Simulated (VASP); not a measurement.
Here is a VASP 6.6.1 calculation.

File INCAR:

```
SYSTEM = CoSi
PREC = Accurate ; ENCUT = 520
EDIFF = 1E-7 ; ISMEAR = 0
SIGMA = 0.15 ; LREAL = .FALSE.
LASPH = .TRUE. ; NELM = 80
ALGO = Normal ; ISIF = 2
LWAVE = .FALSE. ; LCHARG = .TRUE.
GGA = PS ; LELF = .TRUE.
LVHAR = .TRUE. ; NBANDS = 36
```

The input KPOINTS:

```
regular mesh
0
G
  10 10 10
  0 0 0
```

File POSCAR:

```
CoSi
1.0
    4.3858255225      0.0000000000      0.0000000000
    0.0000000000      4.3858255225      0.0000000000
    0.0000000000      0.0000000000      4.3858255225
Co Si
4 4
Direct
    0.1456446743      0.1456446743      0.1000432250
    0.3543553257      0.8543553257      0.6000432250
    0.6456446743      0.3543553257      0.8087538764
    0.8543553257      0.6456446743      0.3087538764
    0.8433288496      0.8433288496      0.8433288496
    0.6566711504      0.1566711504      0.3433288496
    0.3433288496      0.6566711504      0.1566711504
    0.1566711504      0.3433288496      0.6566711504
```

Potentials or basis: VASP PAW PBE potentials, release 64 (Co, Si).

Run with:

```bash
$ cat potpaw_PBE.64/Co/POTCAR potpaw_PBE.64/Si/POTCAR > POTCAR
$ mpirun -np 1 vasp_std > vasp.out
```

(1) Estimate the band gap on the k mesh.

(2) What does it give for the pressure?

## Answers

(1) zero (bands 26 and 27 overlap by 0.26 eV).

(2) 4.5 GPa.

Caveat: the cell differs from its parent crystal (all Co atoms moved -0.200 Å, as atom 1 along Cartesian [0 0 1]); the stress differs along the axes, from 2 to 9 GPa; the PAW data sets were made with another functional, which shifts forces and pressure a little.

Cost: the PBEsol single point behind this (8 atoms in its input) took 8.3 min on one MPI rank of Intel Xeon 6975P-C (Granite Rapids). The host was shared with other jobs, which can slow a run.
